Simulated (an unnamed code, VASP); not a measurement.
**One calculation of SnTeSe, two programs**

Contents of POSCAR:

```
SnTeSe
1.0
    3.9915429377      0.0000000000      0.0000000000
   -1.9957714689      3.4567775843      0.0000000000
    0.0000000000      0.0000000000     30.3372957568
Sn Se Te
1 1 1
Direct
    0.0000000000      0.0000000000      0.2992540724
    0.3333333333      0.6666666667      0.3499058186
    0.6666666667      0.3333333333      0.2408337398
```

File INCAR.step1:

```
ALGO = Normal ; DIPOL = 0.5 0.5 0.297
EDIFF = 1E-4 ; ENCUT = 520
GGA = PE ; IDIPOL = 3
ISMEAR = -1 ; LASPH = True
LCHARG = False ; LDIPOL = True
LREAL = False ; LWAVE = True
NBANDS = 20 ; NELM = 60
PREC = Accurate ; SIGMA = 0.02
```

The input INCAR.step2:

```
ALGO = Normal ; DIPOL = 0.5 0.5 0.297
EDIFF = 1E-6 ; ENCUT = 520
IDIPOL = 3 ; ISIF = 2
ISMEAR = -1 ; ISTART = 1
LASPH = True ; LCHARG = True
LDIPOL = True ; LELF = True
LMIXTAU = True ; LREAL = False
LVACPOTAV = True ; LVHAR = True
LWAVE = False ; METAGGA = R2SCAN
NBANDS = 20 ; NELM = 60
PREC = Accurate ; SIGMA = 0.02
```

File KPOINTS:

```
k-points
0
Gamma
  12 12 1
```

Input for the unnamed code:

```yaml
crystal:
  lattice:
    - [3.9915429377, 0.0, 0.0]
    - [-1.9957714689, 3.4567775843, 0.0]
    - [0.0, 0.0, 30.3372957568]
  atoms:
    - { symbol: Sn, position: [0.0, 0.0, 0.2992540724] }
    - { symbol: Se, position: [0.3333333333, 0.6666666667, 0.3499058186] }
    - { symbol: Te, position: [0.6666666667, 0.3333333333, 0.2408337398] }
  periodic: [true, true, false]
kpoints:
  mp_grid: { grid: [12, 12, 1] }
  band_path:
    path: [[0.0, 0.0, 0.0], [0.5, 0.0, 0.0], [0.3333333333, 0.3333333333, 0.0]]
    npoints: 1
hamiltonian:
  xc: r2scan
scf:
  occupations: { method: fermi_dirac, width: 0.02 }
  n_extra_bands: 4
output:
  forces: true
  stress: true
  eigenvalues: true
```

Alike in both runs: task single point; functional r2SCAN; k mesh 12 × 12 × 1; occupations fermi-dirac, width 0.02 eV; no spin polarisation.

|  | VASP | unnamed code |
| --- | --- | --- |
| version | VASP 6.6.1 | unnamed code |
| potentials or method | VASP PAW PBE potentials, release 64 (Sn_d, Se, Te) | plane waves, PAW |
| plane-wave cutoff (eV) | 520 | 500 |
| valence electrons in the cell | 26 | 46 |

```tsv
	VASP	unnamed code	unnamed code less VASP
rms of the force components (eV/Å)	0.014	0.008	-0.0065
```

VASP's potentials were made for PBE, not for r2SCAN. Atom by atom the forces differ by 0.007 eV/Å (rms over components). With one functional, cell and mesh, what is left measures potentials, basis and numerics. VASP's potentials hold 26 valence electrons a cell and the unnamed code's 46, so a difference there can come from the potentials and not from the codes.

Neither program's run includes spin-orbit coupling.

Cost of the runs:

- unnamed code: 41 s of wall time on 2 threads of an Arm Neoverse V1, started by `dft run input.yaml --threads 2 --pin off --max-ram 2764MiB --backend cpu --events-out ev --progress --plain --runs-dir out`.

Each run was timed once on a shared host, so it is rough. A run may also have computed things that aren't shown. The unnamed code was a development build.
